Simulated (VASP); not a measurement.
RaH2:

```
CELL_PARAMETERS angstrom
0.00000 3.22811 3.22811
3.22811 0.00000 3.22811
3.22811 3.22811 0.00000
ATOMIC_POSITIONS crystal
Ra 0.00000 0.00000 0.00000
H 0.25000 0.25000 0.25000
H 0.75000 0.75000 0.75000
```

Base run:

```yaml
Program: VASP 6.6.1
Functional: PBEsol
Potentials_or_basis: VASP PAW PBE potentials, release 64 (Ra_sv, H)
Cutoff: 500 eV
k_mesh: 9 × 9 × 9
Occupations: gaussian, width 0.05 eV
Spin: no spin polarisation
```

Its results: band gap on the k mesh 1.49 eV (least direct gap 1.73 eV); pressure -0.1 GPa.

Question: The run is repeated on the same cell with these changes: k mesh from 9 × 9 × 9 to 6 × 6 × 6. What comes out?

Answer: Band gap on the k mesh 1.34 eV (least direct gap 1.48 eV); pressure -0.1 GPa.

Caveats: the PAW data sets were made with another functional, which shifts forces and pressure a little; spin-orbit coupling is left out, which moves the levels of the heavy elements; an odd mesh through Γ misses points on the zone boundary, where band edges can lie (at least some runs).

Run times: of two timed runs behind this (PBEsol single point; inputs of 3 atoms), the shorter needed 28 s of wall time and the longer 46 s, on one MPI rank of Intel Xeon Platinum 8488C (Sapphire Rapids). Launch command: `mpirun -np 1 vasp_std > vasp.out`. The hosts were shared with other jobs, which can slow a run.
